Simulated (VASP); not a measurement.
MgSe (lda), 2 atoms in the cell. Symmetry: R3m, No. 160, trigonal system. The conventional cell has a = 4.193 Å, b = 4.193 Å, c = 10.087 Å, α = 90.00°, β = 90.00°, γ = 120.00°. Mg (site symmetry 3m) has 4 Se at 2.55 to 2.56 Å within 3.4 Å. Se (site symmetry 3m) has 4 Mg at 2.55 to 2.56 Å within 3.4 Å. 

```yaml
Program: VASP 6.6.1
Task: single point
Functional: LDA
Potentials_or_basis: VASP PAW LDA potentials, release 64 (Mg, Se)
Cutoff: 600 eV
k_mesh: 6 × 6 × 6
Occupations: gaussian, width 0.01 eV
Spin: no spin polarisation
Dipole_correction: no
Further_INCAR_settings: ALGO = Normal; EDIFF = 1e-06; NBANDS = 11
```

Potentials or basis: VASP PAW LDA potentials, release 64 (Mg, Se).

Run with:

```sh
$ cat potpaw_LDA.64/Mg/POTCAR potpaw_LDA.64/Se/POTCAR > POTCAR
$ mpirun -np 1 vasp_std > vasp.out
```

Hardware: 1 thread of AMD EPYC 7R13 Processor (Zen 3), on a shared host.

Q: Estimate the wall time of this run.

A: Wall time 18 s on 1 thread of AMD EPYC 7R13 Processor (Zen 3), on a shared host, peak memory 0.15 GiB. Counts: scf iterations 12, k points 32.
